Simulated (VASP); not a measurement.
The system is CsCl.

```
Cs Cl
1.0
     4.14370    0.00000    0.00000
     0.00000    4.14370    0.00000
     0.00000    0.00000    4.14370
Cs Cl
1 1
Direct
  0.00000 0.00000 0.00000
  0.50000 0.50000 0.50000
```

* Program: VASP 6.6.1
* Task: relaxation of cell and atoms
* Functional: PBE
* Potentials or basis: VASP PAW PBE potentials, release 64 (Cs_sv, Cl)
* Cutoff: 500 eV
* k mesh: 6 × 6 × 6
* Occupations: gaussian, width 0.02 eV
* Spin: no spin polarisation

At the start: pressure 0.7 GPa; volume 35.57 Å³/atom.

Q: How do energy, volume and symmetry change on relaxing?

A: Over 3 steps the energy falls by 3.6 meV/atom and the volume is 37.32 Å³/atom (+4.9 %); space group Pm-3m (No. 221, to 0.1 Å) before and after.

The path:
| step | energy change (eV) | largest force (eV/Å) | pressure (GPa) | volume (Å³) |
| --- | --- | --- | --- | --- |
| 1 | 0.0000 | 0.0000 | 0.74 | 71.15 |
| 2 | -0.0057 | 0.0000 | 0.33 | 72.86 |
| 3 | -0.0072 | 0.0000 | -0.04 | 74.63 |

Final structure:
```
CELL_PARAMETERS angstrom
4.21028 0.00000 0.00000
0.00000 4.21028 0.00000
0.00000 0.00000 4.21028
ATOMIC_POSITIONS crystal
Cs 0.00000 0.00000 0.00000
Cl 0.50000 0.50000 0.50000
```

Run time: the PBE cell relaxation behind this (2 atoms in its input) took 23 s of wall time on one MPI rank of Intel Xeon Platinum 8488C (Sapphire Rapids). Command: `mpirun -np 1 vasp_std > vasp.out`. The host was shared with other jobs, which can slow a run.
